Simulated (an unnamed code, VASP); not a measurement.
**CdTe: VASP beside the unnamed code**

File POSCAR:

```
CdTe
1.0
   -0.1567312606      3.2544220602      3.2544220602
    3.2544220602     -0.1567312606      3.2544220602
    3.2544220602      3.2544220602     -0.1567312606
Cd Te
1 1
Direct
   -0.0044771505     -0.0044771505     -0.0044771505
    0.2544771505      0.2544771505      0.2544771505
```

File INCAR.step1:

```
SYSTEM = CdTe
  ALGO = Normal
  EDIFF = 1E-4
  ENCUT = 520
  GGA = PE
  GGA_COMPAT = .FALSE.
  ISMEAR = -1
  LASPH = .TRUE.
  LCHARG = .FALSE.
  LREAL = .FALSE.
  LSORBIT = .TRUE.
  LWAVE = .TRUE.
  MAGMOM = 0 0 0 0 0 0
  NBANDS = 30
  NELM = 150
  PREC = Accurate
  SIGMA = 0.02
```

The input INCAR.step2:

```
SYSTEM = CdTe
  ALGO = Normal
  EDIFF = 1E-6
  ENCUT = 520
  GGA_COMPAT = .FALSE.
  ISIF = 2
  ISMEAR = -1
  ISTART = 1
  LASPH = .TRUE.
  LCHARG = .FALSE.
  LMIXTAU = .TRUE.
  LORBIT = 11
  LORBMOM = .TRUE.
  LREAL = .FALSE.
  LSORBIT = .TRUE.
  LWAVE = .FALSE.
  MAGMOM = 0 0 0 0 0 0
  METAGGA = R2SCAN
  NBANDS = 30
  NELM = 150
  PREC = Accurate
  SIGMA = 0.02
```

The input KPOINTS:

```
k-points
0
G
  6 6 6
  0 0 0
```

Input for the unnamed code:

```yaml
crystal:
  lattice:
    - [-0.1567312606, 3.2544220602, 3.2544220602]
    - [3.2544220602, -0.1567312606, 3.2544220602]
    - [3.2544220602, 3.2544220602, -0.1567312606]
  atoms:
    - { symbol: Cd, position: [-0.0044771505, -0.0044771505, -0.0044771505] }
    - { symbol: Te, position: [0.2544771505, 0.2544771505, 0.2544771505] }
kpoints:
  mp_grid: { grid: [6, 6, 6] }
  band_path:
    path:
      - [0.0, 0.0, 0.0]
      - [-0.5, -0.5, 0.0]
      - [-0.375, -0.375, 0.25]
      - [-0.375, 0.0, 0.375]
      - [0.0, 0.0, 0.5]
      - [-0.5, -0.25, 0.25]
      - [-0.03125, 0.005208, 0.020833]
    npoints: 1
hamiltonian:
  xc: r2scan
scf:
  occupations: { method: fermi_dirac, width: 0.02 }
  n_extra_bands: 8
magnetization:
  noncollinear: true
  spin_orbit: true
output:
  forces: true
  stress: true
  eigenvalues: true
  write_density: true
  write_potential: true
  elf: true
  volumetric_format: npy
```

Change from the starting cell: epitaxial_111 strain +4.0%.

Alike in both runs: task single point; functional r2SCAN; k mesh 6 × 6 × 6; occupations fermi-dirac, width 0.02 eV; non-collinear spin, spin-orbit coupling.

|  | VASP | unnamed code |
| --- | --- | --- |
| version | VASP 6.6.1 | unnamed code |
| potentials or method | VASP PAW PBE potentials, release 64 (Cd, Te) | plane waves, PAW |
| plane-wave cutoff (eV) | 520 | 500 |
| valence electrons in the cell | 18 | 36 |

|  | VASP | unnamed code | unnamed code less VASP |
| --- | --- | --- | --- |
| pressure (GPa) | -1.6 | -1.7 | -0.10 |
| traceless stress, the component that is largest in VASP (GPa) | 0.87 | 0.86 | -0.006 |

VASP's potentials were made for PBE, not for r2SCAN. The functional is the same, so the differences come from potentials, cutoffs and numerics. VASP's potentials hold 18 valence electrons a cell and the unnamed code's 36, so a difference there can come from the potentials and not from the codes.

Time and hardware:

- unnamed code: 10 s of wall time on 1 NVIDIA H100 GPU, with 2 threads of an AMD EPYC 7R13 (Zen 3).

Each run was timed once on a host shared with other jobs, which can slow it. A time includes anything else that the run computed. The unnamed code was a development build.
